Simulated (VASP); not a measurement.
# MgS (Imm2) in VASP: further runs

Runs on MgS. Level: LDA. Tasks: single point.

Everything below comes from runs of VASP 6.6.1. Logs are shortened: lines on timing, memory, paths and dates and some standing lists are left out, and cuts for length are marked.

### Step 1. The cell of the first run

Symmetry: Imm2, No. 44, orthorhombic system. Conventional cell: a = 3.807 Å, b = 4.145 Å, c = 5.862 Å, α = 90.00°, β = 90.00°, γ = 90.00°. Within 3.2 Å of Mg (site symmetry mm2) lie 4 S at 2.45 to 2.49 Å. Within 3.2 Å of S (site symmetry mm2) lie 4 Mg at 2.45 to 2.49 Å.

### Step 2. Single point, LDA

Contents of INCAR:

```
SYSTEM = MgS
PREC = Accurate
ENCUT = 600
EDIFF = 1E-6
ISMEAR = 0
SIGMA = 0.02
LREAL = .False.
LASPH = .True.
NELM = 120
ALGO = Normal
ISIF = 2
LWAVE = .False.
LCHARG = .False.
GGA = CA
NBANDS = 16
GGA_COMPAT = .False.
```

Contents of KPOINTS:

```
regular mesh
0
Gamma
  6 4 6
  0 0 0
```

Contents of POSCAR:

```
MgS
1.0
    4.1447801360      0.0000000000      0.0000000000
    0.0000000000      5.8616042543      0.0000000000
    0.0000000000      0.0000000000      3.8072022838
Mg S
2 2
Direct
    0.0000000000      0.0066953074      0.0000000000
    0.5000000000      0.5066953074      0.5000000000
    0.5000000000      0.2433046926      0.0000000000
    0.0000000000      0.7433046926      0.5000000000
```

Potentials or basis: VASP PAW LDA potentials, release 64 (Mg, S).

Started as:

```console
> cat potpaw_LDA.64/Mg/POTCAR potpaw_LDA.64/S/POTCAR > POTCAR
> mpirun -np 1 vasp_std > vasp.out
```

OUTCAR:

```text
SYSTEM = MgS
   PREC = Accurate
   ENCUT = 600
   EDIFF = 1E-6
   ISMEAR = 0
   LREAL = .False.
   LASPH = .True.
   NELM = 120
   ISIF = 2
   GGA = CA

 ion  position               nearest neighbor table
   1  0.000  0.007  0.000-   4 2.45   4 2.45   3 2.49   3 2.49
   2  0.500  0.507  0.500-   3 2.45   3 2.45   4 2.49   4 2.49
   3  0.500  0.243  0.000-   2 2.45   2 2.45   1 2.49   1 2.49
   4  0.000  0.743  0.500-   1 2.45   1 2.45   2 2.49   2 2.49

  LATTYP: Found a simple orthorhombic cell.
 ALAT       =     3.8072022838
 B/A-ratio  =     1.0886682207
 C/A-ratio  =     1.5396093555

  Lattice vectors:

 A1 = (   0.0000000000,   0.0000000000,   3.8072022838)
 A2 = (   4.1447801360,   0.0000000000,   0.0000000000)
 A3 = (   0.0000000000,   5.8616042543,   0.0000000000)

Analysis of symmetry for initial positions (statically):
=====================================================================
 Subroutine PRICEL returns following result:

  LATTYP: Found a body centered orthorhombic cell.
 ALAT       =     3.8072022838
 B/A-ratio  =     1.0886682207
 C/A-ratio  =     1.5396093555

  Lattice vectors:

 A1 = (  -2.0723900680,  -2.9308021272,  -1.9036011419)
 A2 = (   2.0723900680,  -2.9308021271,   1.9036011419)
 A3 = (  -2.0723900680,   2.9308021271,   1.9036011419)

   2 primitive cells build up your supercell.

 Routine SETGRP: Setting up the symmetry group for a
 simple orthorhombic supercell.

 Subroutine GETGRP returns: Found  4 space group operations
 (whereof  4 operations were pure point group operations)
 out of a pool of  8 trial point group operations.

The static configuration has the point symmetry C_2v.

Analysis of symmetry for dynamics (positions and initial velocities):
=====================================================================
 Subroutine PRICEL returns following result:

  LATTYP: Found a body centered orthorhombic cell.
 ALAT       =     3.8072022838
 B/A-ratio  =     1.0886682207
 C/A-ratio  =     1.5396093555

  Lattice vectors:

 A1 = (  -2.0723900680,  -2.9308021272,  -1.9036011419)
 A2 = (   2.0723900680,  -2.9308021271,   1.9036011419)
 A3 = (  -2.0723900680,   2.9308021271,   1.9036011419)

   2 primitive cells build up your supercell.

 Routine SETGRP: Setting up the symmetry group for a
 simple orthorhombic supercell.

 Subroutine GETGRP returns: Found  4 space group operations
 (whereof  4 operations were pure point group operations)
 out of a pool of  8 trial point group operations.

The dynamic configuration has the point symmetry C_2v.

 Subroutine INISYM returns: Found  4 space group operations
 (whereof  4 operations are pure point group operations),
 and found     2 'primitive' translations

----------------------------------------------------------------------------------------

                                     Primitive cell

  volume of cell :      46.2481

  direct lattice vectors                    reciprocal lattice vectors
    -2.072390068 -2.930802127 -1.903601142    -0.241267321 -0.170601760  0.000000000
     2.072390068 -2.930802127  1.903601142     0.000000000 -0.170601760  0.262660065
    -2.072390068  2.930802127  1.903601142    -0.241267321  0.000000000  0.262660065

  length of vectors
     4.063015999  4.063015999  4.063015999     0.295490915  0.313201645  0.356651413

  position of ions in fractional coordinates (direct lattice)
     0.993304693  0.993304693  0.000000000
     0.256695307  0.756695307  0.500000000

  ion indices of the primitive-cell ions
   primitive index   ion index
                 1           1
                 2           3

----------------------------------------------------------------------------------------

 KPOINTS: regular mesh

Automatic generation of k-mesh.
 Grid dimensions read from file:
 generate k-points for:    6    4    6

 Generating k-lattice:

  Cartesian coordinates                     Fractional coordinates (reciprocal lattice)
     0.040211220  0.000000000  0.000000000     0.166666667  0.000000000  0.000000000
     0.000000000  0.042650440  0.000000000     0.000000000  0.250000000  0.000000000
     0.000000000  0.000000000  0.043776678     0.000000000  0.000000000  0.166666667

  Length of vectors
     0.040211220  0.042650440  0.043776678

  Shift w.r.t. Gamma in fractional coordinates (k-lattice)
     0.000000000  0.000000000  0.000000000

 Subroutine IBZKPT returns following result:
 ===========================================

 Found     48 irreducible k-points:

 Following reciprocal coordinates:
            Coordinates               Weight
  0.000000  0.000000  0.000000      1.000000
  0.166667  0.000000  0.000000      2.000000
  0.333333  0.000000  0.000000      2.000000
  0.500000  0.000000  0.000000      1.000000
  0.000000  0.250000  0.000000      2.000000
  0.166667  0.250000  0.000000      4.000000
[... 16 lines left out ...]
  0.333333  0.500000  0.166667      4.000000
  0.500000  0.500000  0.166667      2.000000
 [... further k-points ...]
   k-points           NKPTS =     48   k-points in BZ     NKDIM =     48   number of bands    NBANDS=     16
   number of dos      NEDOS =    301   number of ions     NIONS =      4
   total plane-waves  NPLWV =  51840
   dimension x,y,z NGX =    36 NGY =   48 NGZ =   30
   dimension x,y,z NGXF=    72 NGYF=   96 NGZF=   60
   ions per type =               2   2
   NGX,Y,Z   is equivalent  to a cutoff of  14.44, 13.61, 13.10 a.u.
   NGXF,Y,Z  is equivalent  to a cutoff of  28.88, 27.23, 26.20 a.u.
 SYSTEM =  MgS
   PREC   = accura    normal or accurate (medium, high low for compatibility)
   ISTART =      0    job   : 0-new  1-cont  2-samecut
   ICHARG =      2    charge: 1-file 2-atom 10-const
   ISPIN  =      1    spin polarized calculation?
   LNONCOLLINEAR =      F non collinear calculations
   LSORBIT =      F    spin-orbit coupling
   LASPH  =      T    aspherical Exc in radial PAW
   ENCUT  =  600.0 eV  44.10 Ry    6.64 a.u.   8.28 11.71  7.60*2*pi/ulx,y,z
   NELM   =    120;   NELMIN=  2; NELMDL= -5     # of ELM steps
   EDIFF  = 0.1E-05   stopping-criterion for ELM
   LREAL  =      F    real-space projection
[... 7 lines left out ...]
   TEBEG  =    0.0;   TEEND  =   0.0 temperature during run
   PSTRESS=    0.0 pullay stress
   NELECT =      16.0000    total number of electrons
   NUPDOWN=      -1.0000    fix difference up-down
   EMIN   =  10.00;   EMAX   =-10.00  energy-range for DOS
   EFERMI =   0.00;   METHOD = LEGACY
   ISMEAR =     0;   SIGMA  =   0.02  broadening in eV -4-tet -1-fermi 0-gaus
   EFERMI_NEDOS =   21; number of points for ismear=-14 and -15
   IALGO  =     38    algorithm
   IMIX   =      4    mixing-type and parameters
     AMIX     =   0.40;   BMIX     =  1.00
     AMIX_MAG =   1.60;   BMIX_MAG =  1.00
  volume/ion in A,a.u.               =      23.12       156.05
  Fermi-wavevector in a.u.,A,eV,Ry     =   0.912165  1.723742 11.320665  0.832045
  Thomas-Fermi vector in A             =   2.036529
   LORBIT       =      0    0 simple, 1 ext, 2 COOP (PROOUT), +10 PAW based schemes
   GGA     = CA    functional components
   LHFCALC =     F    Hartree Fock is set to
   AEXX    =    0.0000 exact exchange contribution
   IVDW    =     0    specifies the selected vdW correction
   LEPSILON=     F    determine dielectric tensor
   LRPA    =     F    only Hartree local field effects (RPA)
 non-spin polarized calculation
 Gauss-broadening in eV      SIGMA  =   0.02
  energy-cutoff  :      600.00
  volume of cell :       92.50
 maximum number of plane-waves:      3116
 NGX is ok and might be reduce to    36

 number of electron      15.9999999 magnetization

 Free energy of the ion-electron system (eV)
  ---------------------------------------------------
  ext. energy  EPLUGINS =         0.00000000
  ---------------------------------------------------
  free energy    TOTEN  =       -18.65413446 eV

  energy without entropy =      -18.65413446  energy(sigma->0) =      -18.65413446

 E-fermi :   1.2174     XC(G=0):  -8.6926

 val. band max:        1.1119873693   @ k =   0.0000   0.0000   0.0000
 cond. band min:       3.8031341557   @ k =   0.0000   0.0000   0.0000
 fundamental gap:      2.6911467864
 Fermi energy:         1.2173622395

 k-point     1 :       0.0000    0.0000    0.0000
  band No.  band energies     occupation
      1     -10.3843      2.00000
      2      -9.5439      2.00000
      3      -2.1768      2.00000
      4      -0.4506      2.00000
      5       0.2788      2.00000
      6       0.6038      2.00000
[... 8 lines left out ...]
     15      11.1036      0.00000
     16      11.1489      0.00000

 k-point     2 :       0.1667    0.0000    0.0000
  band No.  band energies     occupation
      1     -10.2925      2.00000
      2      -9.5506      2.00000
      3      -2.0284      2.00000
      4      -0.8871      2.00000
      5      -0.1046      2.00000
      6       0.3615      2.00000
[... 8 lines left out ...]
     15      10.4240      0.00000
     16      11.0929      0.00000

 k-point     3 :       0.3333    0.0000    0.0000
  band No.  band energies     occupation
      1     -10.0574      2.00000
      2      -9.6112      2.00000
      3      -1.7666      2.00000
      4      -1.3085      2.00000
      5      -1.1345      2.00000
      6      -0.0557      2.00000
[... 8 lines left out ...]
     15       9.6390      0.00000
     16      10.5450      0.00000

 k-point     4 :       0.5000    0.0000    0.0000
  band No.  band energies     occupation
      1      -9.7896      2.00000
      2      -9.7896      2.00000
      3      -1.7187      2.00000
      4      -1.7187      2.00000
      5      -0.7721      2.00000
      6      -0.7721      2.00000
[... 8 lines left out ...]
     15       9.8851      0.00000
     16       9.8851      0.00000

 k-point     5 :       0.0000    0.2500    0.0000
  band No.  band energies     occupation
      1     -10.2761      2.00000
      2      -9.6848      2.00000
      3      -1.8790      2.00000
      4      -0.3225      2.00000
      5      -0.0011      2.00000
      6       0.3846      2.00000
[... 8 lines left out ...]
     15       9.6079      0.00000
     16       9.9983      0.00000

 k-point     6 :       0.1667    0.2500    0.0000
  band No.  band energies     occupation
      1     -10.1943      2.00000
      2      -9.6712      2.00000
      3      -1.9120      2.00000
      4      -0.7149      2.00000
      5      -0.5731      2.00000
      6       0.4574      2.00000
[... 8 lines left out ...]
     15       9.4451      0.00000
     16      10.1465      0.00000
[... 267 lines left out ...]
 k-point    21 :       0.0000    0.5000    0.1667
  band No.  band energies     occupation
      1      -9.9121      2.00000
      2      -9.9121      2.00000
      3      -1.2754      2.00000
      4      -1.2754      2.00000
      5       0.0987      2.00000
      6       0.0987      2.00000
[... 8 lines left out ...]
     15       9.2610      0.00000
     16       9.2610      0.00000

 k-point    22 :       0.1667    0.5000    0.1667
  band No.  band energies     occupation
      1      -9.8612      2.00000
      2      -9.8612      2.00000
      3      -1.4613      2.00000
      4      -1.4613      2.00000
      5      -0.1639      2.00000
      6      -0.1639      2.00000
[... 8 lines left out ...]
     15       9.5041      0.00000
     16       9.5041      0.00000

 k-point    23 :       0.3333    0.5000    0.1667
  band No.  band energies     occupation
      1      -9.7542      2.00000
      2      -9.7542      2.00000
      3      -1.9799      2.00000
      4      -1.9799      2.00000
      5      -0.1000      2.00000
      6      -0.1000      2.00000
[... 8 lines left out ...]
     15       9.0898      0.00000
     16       9.0898      0.00000

 k-point    24 :       0.5000    0.5000    0.1667
  band No.  band energies     occupation
      1      -9.6980      2.00000
      2      -9.6980      2.00000
      3      -2.2487      2.00000
      4      -2.2487      2.00000
      5       0.1472      2.00000
      6       0.1472      2.00000
[... 8 lines left out ...]
     15       9.4414      0.00000
     16       9.4414      0.00000

 [... further k-points ...]
[... 5 lines left out ...]
  --------------------------------------------------------------------------------------
  -------------------------------------------------------------------------------------
  Total       -3.3164362     -2.5194401     -0.1951951      0.0000000      0.0000000      0.0000000
  in kB      -57.4458013    -43.6405962     -3.3810810      0.0000000      0.0000000      0.0000000
  external PRESSURE =     -34.8224928 kB  Pullay stress =       0.0000000 kB

 VOLUME and BASIS-vectors are now :
 -----------------------------------------------------------------------------
  energy-cutoff  :      600.00
  volume of cell :       92.50
      direct lattice vectors                 reciprocal lattice vectors
     4.144780136  0.000000000  0.000000000     0.241267321  0.000000000  0.000000000
     0.000000000  5.861604254  0.000000000     0.000000000  0.170601760  0.000000000
     0.000000000  0.000000000  3.807202284     0.000000000  0.000000000  0.262660065

 POSITION                                       TOTAL-FORCE (eV/Angst)
 -----------------------------------------------------------------------------------
      0.00000      0.03925      0.00000         0.000000      0.003548      0.000000
      2.07239      2.97005      1.90360         0.000000      0.003548      0.000000
      2.07239      1.42616      0.00000         0.000000     -0.003548     -0.000000
      0.00000      4.35696      1.90360         0.000000     -0.003548     -0.000000
 -----------------------------------------------------------------------------------
    total drift:                                0.000000      0.000329     -0.000001

  FREE ENERGIE OF THE ION-ELECTRON SYSTEM (eV)
  ---------------------------------------------------
  free  energy   TOTEN  =       -18.6541344592 eV

  energy  without entropy=      -18.6541344592  energy(sigma->0) =      -18.65413446
```

It took 39 s on 1 thread of Intel Xeon 8481C, shared host; peak memory 0.23 GiB.

What came out:

| Item | Value |
| --- | --- |
| Free energy | -18.6541 eV |
| Pressure | -3.5 GPa |
| Largest force | 0.004 eV/Å |
| Band gap on the k mesh | 2.69 eV |

Forces in eV/Å, atoms in the order of the input:
```
Mg   0.000  0.004  0.000
Mg   0.000  0.004  0.000
S    0.000 -0.004  0.000
S    0.000 -0.004  0.000
```

Levels at points of the mesh, in eV from the valence-band top:
| k point | band 5 | band 6 | band 7 | band 8 | band 9 | band 10 | band 11 | band 12 |
| --- | --- | --- | --- | --- | --- | --- | --- | --- |
| (0.00, 0.00, 0.00) | -0.83 | -0.51 | -0.42 | 0.00 | 2.69 | 3.28 | 5.44 | 6.86 |
| (0.50, 0.00, 0.00) | -1.88 | -1.88 | -0.28 | -0.28 | 6.20 | 6.20 | 6.27 | 6.27 |
| (0.00, 0.50, 0.00) | -1.09 | -1.09 | -0.45 | -0.45 | 4.39 | 4.39 | 6.20 | 6.20 |
| (0.50, 0.50, 0.00) | -0.74 | -0.74 | -0.27 | -0.27 | 4.56 | 4.56 | 7.01 | 7.01 |
| (0.00, 0.00, 0.50) | -1.73 | -1.73 | -0.76 | -0.76 | 5.64 | 5.64 | 6.12 | 6.12 |
| (0.50, 0.00, 0.50) | -1.42 | -1.42 | -1.40 | -1.40 | 3.30 | 3.30 | 4.98 | 4.98 |
| (0.00, 0.50, 0.50) | -0.79 | -0.79 | -0.74 | -0.74 | 4.30 | 4.30 | 6.87 | 6.87 |
| (0.50, 0.50, 0.50) | -2.13 | -2.13 | -1.66 | -1.66 | 4.82 | 4.82 | 7.09 | 7.09 |

Caveat: the stress differs along the axes, from -6 to -0 GPa.

### Step 3. Single point, LDA

Contents of INCAR:

```
PREC = Accurate ; ENCUT = 600
EDIFF = 1E-6 ; ISMEAR = 0
SIGMA = 0.02 ; LREAL = F
LASPH = T ; NELM = 120
ALGO = Normal ; ISIF = 2
LWAVE = F ; LCHARG = F
NBANDS = 16 ; GGA_COMPAT = F
```

Contents of KPOINTS:

```
Automatic mesh
0
Gamma
  6 4 6
```

Contents of POSCAR:

```
MgS
1.0
    4.1447801360      0.0000000000      0.0000000000
    0.0000000000      5.8616042543      0.0000000000
    0.0000000000      0.0000000000      3.8102859440
Mg S
2 2
Direct
    0.0000000000      0.0000000000      0.0000000000
    0.5000000000      0.5000000000      0.4999970000
    0.5000000000      0.2500000000      0.0000000000
    0.0000000000      0.7500000000      0.4999970000
```

Potentials or basis: VASP PAW LDA potentials, release 64 (Mg, S).

Started as:

```console
> cat potpaw_LDA.64/Mg/POTCAR potpaw_LDA.64/S/POTCAR > POTCAR
> mpirun -np 1 vasp_std > vasp.out
```

OUTCAR:

```text
PREC = Accurate
   ENCUT = 600
   EDIFF = 1E-6
   ISMEAR = 0
   LREAL = F
   LASPH = T
   NELM = 120
   ISIF = 2

 ion  position               nearest neighbor table
   1  0.000  0.000  0.000-   4 2.40   4 2.40   3 2.54   3 2.54
   2  0.500  0.500  0.500-   3 2.40   3 2.40   4 2.54   4 2.54
   3  0.500  0.250  0.000-   2 2.40   2 2.40   1 2.54   1 2.54
   4  0.000  0.750  0.500-   1 2.40   1 2.40   2 2.54   2 2.54

  LATTYP: Found a simple orthorhombic cell.
 ALAT       =     3.8102859440
 B/A-ratio  =     1.0877871627
[... 668 lines left out ...]
     16       9.4726      0.00000

 [... further k-points ...]
[... 5 lines left out ...]
  --------------------------------------------------------------------------------------
  -------------------------------------------------------------------------------------
  Total       -3.8308688     -2.2018519      0.7660913      0.0000000      0.0000000      0.0000000
  in kB      -66.3028660    -38.1086107     13.2591466      0.0000000      0.0000000      0.0000000
  external PRESSURE =     -30.3841100 kB  Pullay stress =       0.0000000 kB

 VOLUME and BASIS-vectors are now :
 -----------------------------------------------------------------------------
  energy-cutoff  :      600.00
  volume of cell :       92.57
      direct lattice vectors                 reciprocal lattice vectors
     4.144780136  0.000000000  0.000000000     0.241267321  0.000000000  0.000000000
     0.000000000  5.861604254  0.000000000     0.000000000  0.170601760  0.000000000
     0.000000000  0.000000000  3.810285944     0.000000000  0.000000000  0.262447495

 POSITION                                       TOTAL-FORCE (eV/Angst)
 -----------------------------------------------------------------------------------
      0.00000      0.00000      0.00000        -0.000000      0.414969      0.000000
      2.07239      2.93080      1.90513        -0.000000      0.414969      0.000000
      2.07239      1.46540      0.00000         0.000000     -0.414969      0.000000
      0.00000      4.39620      1.90513         0.000000     -0.414969     -0.000000
 -----------------------------------------------------------------------------------
    total drift:                                0.000000      0.000669      0.006354

  FREE ENERGIE OF THE ION-ELECTRON SYSTEM (eV)
  ---------------------------------------------------
  free  energy   TOTEN  =       -18.6217141143 eV

  energy  without entropy=      -18.6217141143  energy(sigma->0) =      -18.62171411
```

Run time: 49 s. Hardware: 1 thread of Intel Xeon 8481C, shared host; peak memory 0.23 GiB.

Results:

```
Free energy            : -18.6217 eV
Pressure               : -3.0 GPa
Largest force          : 0.415 eV/Å
Band gap on the k mesh : 2.82 eV
```

Forces on the atoms (eV/Å):
```
Mg   0.000  0.415  0.000
Mg   0.000  0.415  0.000
S    0.000 -0.415  0.000
S    0.000 -0.415  0.000
```

Levels at points of the mesh, in eV from the valence-band top:
```
           k point  band 6  band 7  band 8  band 9  band 10  band 11
(0.00, 0.00, 0.00)   -0.31   -0.31    0.00    2.82     3.44     5.52
(0.50, 0.00, 0.00)   -1.78   -0.28   -0.28    6.31     6.31     6.39
(0.00, 0.50, 0.00)   -0.91   -0.44   -0.44    4.54     4.54     6.28
(0.50, 0.50, 0.00)   -0.60   -0.26   -0.26    4.66     4.66     7.03
(0.00, 0.00, 0.50)   -1.62   -0.57   -0.57    5.80     5.80     6.22
(0.50, 0.00, 0.50)   -1.30   -1.30   -1.30    3.44     3.44     5.10
(0.00, 0.50, 0.50)   -0.71   -0.55   -0.55    4.43     4.43     6.95
(0.50, 0.50, 0.50)   -1.98   -1.55   -1.55    4.95     4.95     7.23
```

Caveat: the stress differs along the axes, from -7 to 1 GPa.
